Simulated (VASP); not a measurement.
## InAs: relaxation of cell and atoms with r2SCAN

InAs:

```
In As
1.0
     0.00000    3.01800    3.01800
     3.01800    0.00000    3.01800
     3.01800    3.01800    0.00000
In As
1 1
Cartesian
  0.0000 0.0000 0.0000
  1.5090 1.5090 1.5090
```

```
Program                : VASP 6.6.1
Task                   : relaxation of cell and atoms
Functional             : r2SCAN
Potentials or basis    : VASP PAW PBE potentials, release 64 (In_d, As)
Cutoff                 : 550 eV
k mesh                 : 6 × 6 × 6
Occupations            : gaussian, width 0.01 eV
Spin                   : no spin polarisation
Target pressure        : 6 GPa
Dipole correction      : no
Further INCAR settings : ALGO = Normal; EDIFF = 1e-07; IBRION = 2; EDIFFG = -0.005; NSW = 80; ISIF = 3
```

| Item | Value |
| --- | --- |
| Relaxed volume | 26.18 Å³/atom |
| Relaxed cell | a = 4.199 Å, b = 4.199 Å, c = 4.199 Å, α = 60.00°, β = 60.00°, γ = 60.00° |
| Space group after relaxing (to 0.1 Å) | F-43m (No. 216) |
| Energy change on relaxing (the run minimises the enthalpy) | +32.9 meV/atom |
| Ionic steps | 3 |
| Pressure after relaxing | 6.0 GPa |
| Band gap on the k mesh | 0.55 eV |

Step by step:
| step | energy change (eV) | largest force (eV/Å) | pressure (GPa) | volume (Å³) |
| --- | --- | --- | --- | --- |
| 1 | 0.0000 | 0.0000 | 2.25 | 54.98 |
| 2 | 0.1834 | 0.0000 | 10.26 | 50.01 |
| 3 | 0.0659 | 0.0000 | 5.98 | 52.36 |

Final structure:
```cif
data_structure
_symmetry_space_group_name_H-M 'P 1'
_symmetry_Int_Tables_number 1
_cell_length_a 4.1991
_cell_length_b 4.1991
_cell_length_c 4.1991
_cell_angle_alpha 60.000
_cell_angle_beta 60.000
_cell_angle_gamma 60.000
_cell_volume 52.36
loop_
_atom_site_label
_atom_site_type_symbol
_atom_site_fract_x
_atom_site_fract_y
_atom_site_fract_z
_atom_site_occupancy
In1 In 0.00000 0.00000 0.00000 1
As1 As 0.25000 0.25000 0.25000 1
```

Levels at points of the mesh, in eV from the valence-band top:
```
           k point  band 6  band 7  band 8  band 9  band 10  band 11  band 12  band 13
(0.00, 0.00, 0.00)  -12.68    0.00    0.00    0.00     0.55     4.29     4.29     4.29
(0.50, 0.00, 0.00)  -10.95   -6.18   -1.10   -1.10     1.46     5.07     5.07     7.36
(0.50, 0.50, 0.00)  -10.32   -6.19   -2.59   -2.59     1.73     2.36    10.23    10.35
```

It took 5.2 min on 1 thread of Intel Xeon 8481C, with other jobs on the host, peak memory 0.23 GiB.

Caveat: the cell is relaxed towards a set pressure, so the run minimises the enthalpy, not the energy; semilocal functionals underestimate gaps, and a narrow one can read as zero; the PAW data sets were made with another functional, which shifts forces and pressure a little; spin-orbit coupling is left out, which moves the levels of the heavy elements. r2SCAN opens gaps a little over a GGA but as a rule still falls short of measured ones.
